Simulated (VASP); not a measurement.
# MgS (R-3m) in VASP: relaxation of the atoms with LDA

Aim: the relaxation of the atoms of MgS with LDA.

All numbers are computed with VASP 6.6.1; they aren't measurements. Logs are shortened: lines on timing, memory, paths and dates and some standing lists are left out, and cuts for length are marked.

### Step 1. The cell of the first run

Symmetry: R-3m, No. 166, trigonal system. Conventional cell: a = 3.635 Å, b = 3.635 Å, c = 8.838 Å, α = 90.00°, β = 90.00°, γ = 120.00°. Within 3.4 Å of Mg (site symmetry -3m) lie 6 S at 2.56 Å. Within 3.4 Å of S (site symmetry -3m) lie 6 Mg at 2.56 Å.

### Step 2. Relaxation of the atoms, LDA (equal xy, yz and zx engineering shears of -0.5 %)

The input, INCAR:

```
PREC = Accurate
ENCUT = 520
EDIFF = 1E-7
ISMEAR = 0
SIGMA = 0.01
LREAL = F
LASPH = T
NELM = 120
ALGO = Normal
ISIF = 2
LWAVE = F
LCHARG = F
GGA = CA
IBRION = 2
NSW = 50
EDIFFG = -0.002
GGA_COMPAT = F
NELMIN = 4
```

The input, KPOINTS:

```
Automatic mesh
0
Gamma
  8 8 8
```

The input, POSCAR:

```
MgS
1.0
   -0.0128209123      2.5577719957      2.5577719957
    2.5577719957     -0.0128209123      2.5577719957
    2.5577719957      2.5577719957     -0.0128209123
Mg S
1 1
Direct
    0.0000000000      0.0000000000      0.0000000000
    0.5000000000      0.5000000000      0.5000000000
```

Potentials or basis: VASP PAW LDA potentials, release 64 (Mg, S).

On the command line:

```bash
> cat potpaw_LDA.64/Mg/POTCAR potpaw_LDA.64/S/POTCAR > POTCAR
> mpirun -np 1 vasp_std > vasp.out
```

OUTCAR:

```text
PREC = Accurate
   ENCUT = 520
   EDIFF = 1E-7
   ISMEAR = 0
   LREAL = F
   LASPH = T
   NELM = 120
   ISIF = 2
   GGA = CA
   IBRION = 2
   NSW = 50
   EDIFFG = -0.002
   NELMIN = 4

 ion  position               nearest neighbor table
   1  0.000  0.000  0.000-   2 2.56   2 2.56   2 2.56   2 2.56   2 2.56   2 2.56
   2  0.500  0.500  0.500-   1 2.56   1 2.56   1 2.56   1 2.56   1 2.56   1 2.56

  LATTYP: Found a trigonal (rhomboedric) cell.
 ALAT       =     3.6172585669
 COS(alpha) =     0.4949812503

  Lattice vectors:

 A1 = (  -0.0128209123,   2.5577719957,   2.5577719957)
 A2 = (   2.5577719957,  -0.0128209123,   2.5577719957)
 A3 = (   2.5577719957,   2.5577719957,  -0.0128209123)

Analysis of symmetry for initial positions (statically):
=====================================================================
 Subroutine PRICEL returns:
 Original cell was already a primitive cell.

 Routine SETGRP: Setting up the symmetry group for a
 trigonal (rhombohedral) supercell.

 Subroutine GETGRP returns: Found 12 space group operations
 (whereof 12 operations were pure point group operations)
 out of a pool of 12 trial point group operations.

The static configuration has the point symmetry D_3d.

Analysis of symmetry for dynamics (positions and initial velocities):
=====================================================================
 Subroutine PRICEL returns:
 Original cell was already a primitive cell.

 Routine SETGRP: Setting up the symmetry group for a
 trigonal (rhombohedral) supercell.

 Subroutine GETGRP returns: Found 12 space group operations
 (whereof 12 operations were pure point group operations)
 out of a pool of 12 trial point group operations.

The dynamic configuration has the point symmetry D_3d.

 Subroutine INISYM returns: Found 12 space group operations
 (whereof 12 operations are pure point group operations),
 and found     1 'primitive' translations

----------------------------------------------------------------------------------------

                                     Primitive cell

  volume of cell :      33.7185

  direct lattice vectors                    reciprocal lattice vectors
    -0.012820912  2.557771996  2.557771996    -0.194018943  0.194996368  0.194996368
     2.557771996 -0.012820912  2.557771996     0.194996368 -0.194018943  0.194996368
     2.557771996  2.557771996 -0.012820912     0.194996368  0.194996368 -0.194018943

  length of vectors
     3.617258567  3.617258567  3.617258567     0.337180245  0.337180245  0.337180245

  position of ions in fractional coordinates (direct lattice)
     0.000000000  0.000000000  0.000000000
     0.500000000  0.500000000  0.500000000

  ion indices of the primitive-cell ions
   primitive index   ion index
                 1           1
                 2           2

----------------------------------------------------------------------------------------

 KPOINTS: Automatic mesh

Automatic generation of k-mesh.
 Grid dimensions read from file:
 generate k-points for:    8    8    8

 Generating k-lattice:

  Cartesian coordinates                     Fractional coordinates (reciprocal lattice)
    -0.024252368  0.024374546  0.024374546     0.125000000 -0.000000000 -0.000000000
     0.024374546 -0.024252368  0.024374546    -0.000000000  0.125000000 -0.000000000
     0.024374546  0.024374546 -0.024252368    -0.000000000 -0.000000000  0.125000000

  Length of vectors
     0.042147531  0.042147531  0.042147531

  Shift w.r.t. Gamma in fractional coordinates (k-lattice)
     0.000000000  0.000000000  0.000000000

 Subroutine IBZKPT returns following result:
 ===========================================

 Found     65 irreducible k-points:

 Following reciprocal coordinates:
            Coordinates               Weight
  0.000000  0.000000  0.000000      1.000000
  0.125000 -0.000000 -0.000000      6.000000
  0.250000 -0.000000 -0.000000      6.000000
  0.375000 -0.000000 -0.000000      6.000000
  0.500000 -0.000000 -0.000000      3.000000
  0.125000  0.125000  0.000000      6.000000
[... 16 lines left out ...]
  0.250000  0.125000  0.125000      6.000000
  0.375000  0.125000  0.125000      6.000000
 [... further k-points ...]
   k-points           NKPTS =     65   k-points in BZ     NKDIM =     65   number of bands    NBANDS=      8
   number of dos      NEDOS =    301   number of ions     NIONS =      2
   total plane-waves  NPLWV =  21952
   dimension x,y,z NGX =    28 NGY =   28 NGZ =   28
   dimension x,y,z NGXF=    56 NGYF=   56 NGZF=   56
   ions per type =               1   1
   NGX,Y,Z   is equivalent  to a cutoff of  12.87, 12.87, 12.87 a.u.
   NGXF,Y,Z  is equivalent  to a cutoff of  25.74, 25.74, 25.74 a.u.
 SYSTEM =  unknown system
   PREC   = accura    normal or accurate (medium, high low for compatibility)
   ISTART =      0    job   : 0-new  1-cont  2-samecut
   ICHARG =      2    charge: 1-file 2-atom 10-const
   ISPIN  =      1    spin polarized calculation?
   LNONCOLLINEAR =      F non collinear calculations
   LSORBIT =      F    spin-orbit coupling
   LASPH  =      T    aspherical Exc in radial PAW
   ENCUT  =  520.0 eV  38.22 Ry    6.18 a.u.   6.73  6.73  6.73*2*pi/ulx,y,z
   NELM   =    120;   NELMIN=  4; NELMDL= -5     # of ELM steps
   EDIFF  = 0.1E-06   stopping-criterion for ELM
   LREAL  =      F    real-space projection
   EDIFFG = -.2E-02   stopping-criterion for IOM
   NSW    =     50    number of steps for IOM
   IBRION =      2    ionic relax: 0-MD 1-quasi-New 2-CG
   NFREE  =      1    steps in history (QN), initial steepest desc. (CG)
   ISIF   =      2    stress and relaxation
   ISYM   =      2    0-nonsym 1-usesym 2-fastsym
   POTIM  = 0.5000    time-step for ionic-motion
   TEBEG  =    0.0;   TEEND  =   0.0 temperature during run
   PSTRESS=    0.0 pullay stress
   NELECT =       8.0000    total number of electrons
   NUPDOWN=      -1.0000    fix difference up-down
   EMIN   =  10.00;   EMAX   =-10.00  energy-range for DOS
   EFERMI =   0.00;   METHOD = LEGACY
   ISMEAR =     0;   SIGMA  =   0.01  broadening in eV -4-tet -1-fermi 0-gaus
   EFERMI_NEDOS =   21; number of points for ismear=-14 and -15
   IALGO  =     38    algorithm
   IMIX   =      4    mixing-type and parameters
     AMIX     =   0.40;   BMIX     =  1.00
     AMIX_MAG =   1.60;   BMIX_MAG =  1.00
  volume/ion in A,a.u.               =      16.86       113.77
  Fermi-wavevector in a.u.,A,eV,Ry     =   1.013480  1.915200 13.975118  1.027142
  Thomas-Fermi vector in A             =   2.146651
   LORBIT       =      0    0 simple, 1 ext, 2 COOP (PROOUT), +10 PAW based schemes
   GGA     = CA    functional components
   LHFCALC =     F    Hartree Fock is set to
   AEXX    =    0.0000 exact exchange contribution
   IVDW    =     0    specifies the selected vdW correction
   LEPSILON=     F    determine dielectric tensor
   LRPA    =     F    only Hartree local field effects (RPA)
 conjugate gradient relaxation of ions
 non-spin polarized calculation
 Gauss-broadening in eV      SIGMA  =   0.01
  energy-cutoff  :      520.00
  volume of cell :       33.72
 maximum number of plane-waves:       934
   NGX = 13   NGY = 13   NGZ = 13

 number of electron       7.9999999 magnetization

 Free energy of the ion-electron system (eV)
  ---------------------------------------------------
  ext. energy  EPLUGINS =         0.00000000
  ---------------------------------------------------
  free energy    TOTEN  =        -9.59164676 eV

  energy without entropy =       -9.59164676  energy(sigma->0) =       -9.59164676

 E-fermi :   4.0781     XC(G=0): -10.1681

 val. band max:        4.0294187075   @ k =   0.0000   0.0000   0.0000
 cond. band min:       6.6309809201   @ k =   0.5000   0.5000   0.0000
 fundamental gap:      2.6015622126
 Fermi energy:         4.0781277447

 k-point     1 :       0.0000    0.0000    0.0000
  band No.  band energies     occupation
      1      -8.9153      2.00000
      2       3.9583      2.00000
      3       3.9583      2.00000
      4       4.0294      2.00000
      5       7.8235      0.00000
      6      11.7445      0.00000
      7      11.7445      0.00000
      8      11.8771      0.00000

 k-point     2 :       0.1250   -0.0000   -0.0000
  band No.  band energies     occupation
      1      -8.7519      2.00000
      2       2.8612      2.00000
      3       3.8492      2.00000
      4       3.9086      2.00000
      5       8.6245      0.00000
      6      11.4804      0.00000
      7      12.0159      0.00000
      8      12.1241      0.00000

 k-point     3 :       0.2500   -0.0000   -0.0000
  band No.  band energies     occupation
      1      -8.3065      2.00000
      2       1.0001      2.00000
      3       3.6132      2.00000
      4       3.6637      2.00000
      5       8.9297      0.00000
      6      11.6833      0.00000
      7      11.7462      0.00000
      8      12.3608      0.00000

 k-point     4 :       0.3750   -0.0000   -0.0000
  band No.  band energies     occupation
      1      -7.7532      2.00000
      2      -0.5430      2.00000
      3       3.4069      2.00000
      4       3.4497      2.00000
      5       8.5905      0.00000
      6      11.0112      0.00000
      7      11.0766      0.00000
      8      13.9758      0.00000

 k-point     5 :       0.5000   -0.0000   -0.0000
  band No.  band energies     occupation
      1      -7.4726      2.00000
      2      -1.1701      2.00000
      3       3.3285      2.00000
      4       3.3683      2.00000
      5       8.4398      0.00000
      6      10.7601      0.00000
      7      10.8285      0.00000
      8      14.3006      0.00000

 k-point     6 :       0.1250    0.1250    0.0000
  band No.  band energies     occupation
      1      -8.6973      2.00000
      2       2.9283      2.00000
      3       3.6001      2.00000
      4       3.6535      2.00000
      5       8.9873      0.00000
      6      10.7905      0.00000
      7      12.4418      0.00000
      8      12.4756      0.00000

 k-point     7 :       0.2500    0.1250    0.0000
  band No.  band energies     occupation
      1      -8.3461      2.00000
      2       1.5278      2.00000
      3       3.3341      2.00000
      4       3.3726      2.00000
      5       9.5403      0.00000
      6      10.6634      0.00000
      7      11.3242      0.00000
      8      12.7467      0.00000
[... 133 lines left out ...]
 k-point    20 :      -0.3750    0.3750    0.0000
  band No.  band energies     occupation
      1      -7.0545      2.00000
      2       0.0165      2.00000
      3       0.5492      2.00000
      4       2.5417      2.00000
      5       7.7810      0.00000
      6      10.5677      0.00000
      7      13.7115      0.00000
      8      14.1857      0.00000

 k-point    21 :       0.5000    0.5000    0.0000
  band No.  band energies     occupation
      1      -7.0513      2.00000
      2      -0.5044      2.00000
      3       2.1402      2.00000
      4       2.2071      2.00000
      5       6.6310      0.00000
      6       8.0974      0.00000
      7      16.2013      0.00000
      8      16.8589      0.00000

 k-point    22 :       0.1250    0.1250    0.1250
  band No.  band energies     occupation
      1      -8.7490      2.00000
      2       2.9225      2.00000
      3       3.8438      2.00000
      4       3.8438      2.00000
      5       8.6047      0.00000
      6      11.5688      0.00000
      7      12.0176      0.00000
      8      12.0176      0.00000

 k-point    23 :       0.2500    0.1250    0.1250
  band No.  band energies     occupation
      1      -8.4896      2.00000
      2       1.9469      2.00000
      3       3.2092      2.00000
      4       3.8411      2.00000
      5       9.4562      0.00000
      6      11.0747      0.00000
      7      12.0705      0.00000
      8      12.3604      0.00000

 k-point    24 :       0.3750    0.1250    0.1250
  band No.  band energies     occupation
      1      -7.9998      2.00000
      2       0.4580      2.00000
      3       2.7059      2.00000
      4       3.6006      2.00000
      5       9.6333      0.00000
      6      11.0878      0.00000
      7      11.5315      0.00000
      8      12.1314      0.00000

 [... further k-points ...]

------------------------ aborting loop because EDIFF is reached ----------------------------------------

  FORCE on cell =-STRESS in cart. coord.  units (eV):
  Direction    XX          YY          ZZ          XY          YZ          ZX
  --------------------------------------------------------------------------------------
  -------------------------------------------------------------------------------------
  Total       -0.1155900     -0.1155900     -0.1155900      0.0594648      0.0594648      0.0594648
  in kB       -5.4924018     -5.4924018     -5.4924018      2.8255454      2.8255454      2.8255454
  external PRESSURE =      -5.4924018 kB  Pullay stress =       0.0000000 kB

 VOLUME and BASIS-vectors are now :
 -----------------------------------------------------------------------------
  energy-cutoff  :      520.00
  volume of cell :       33.72
      direct lattice vectors                 reciprocal lattice vectors
    -0.012820912  2.557771996  2.557771996    -0.194018943  0.194996368  0.194996368
     2.557771996 -0.012820912  2.557771996     0.194996368 -0.194018943  0.194996368
     2.557771996  2.557771996 -0.012820912     0.194996368  0.194996368 -0.194018943

 POSITION                                       TOTAL-FORCE (eV/Angst)
 -----------------------------------------------------------------------------------
      0.00000      0.00000      0.00000        -0.000000      0.000000      0.000000
      2.55136      2.55136      2.55136         0.000000     -0.000000     -0.000000
 -----------------------------------------------------------------------------------
    total drift:                                0.000000      0.000000      0.000000

  FREE ENERGIE OF THE ION-ELECTRON SYSTEM (eV)
  ---------------------------------------------------
  free  energy   TOTEN  =        -9.5916467559 eV

  energy  without entropy=       -9.5916467559  energy(sigma->0) =       -9.59164676

 reached required accuracy - stopping structural energy minimisation
```

It took 14 s on 1 thread of Intel Xeon 8481C, shared host; peak memory 0.15 GiB.

Results:

```yaml
Free_energy: -9.5916 eV
Pressure_after_relaxing: -0.5 GPa
Band_gap_on_the_k_mesh: 2.60 eV (least direct gap 3.79 eV)
```

Final structure:
```
Mg S
1.0
    -0.01282    2.55777    2.55777
     2.55777   -0.01282    2.55777
     2.55777    2.55777   -0.01282
Mg S
1 1
Direct
  0.00000 0.00000 0.00000
  0.50000 0.50000 0.50000
```

Levels at points of the mesh, in eV from the valence-band top:
```tsv
k point	band 2	band 3	band 4	band 5	band 6	band 7
(0.00, 0.00, 0.00)	-0.07	-0.07	0.00	3.79	7.72	7.72
(0.50, 0.00, 0.00)	-5.20	-0.70	-0.66	4.41	6.73	6.80
(0.50, 0.50, 0.00)	-4.53	-1.89	-1.82	2.60	4.07	12.17
(0.50, 0.50, 0.50)	-5.17	-0.73	-0.73	4.34	6.68	6.68
```

Caveat: the cell differs from its parent crystal (equal xy, yz and zx engineering shears of -0.5 %).
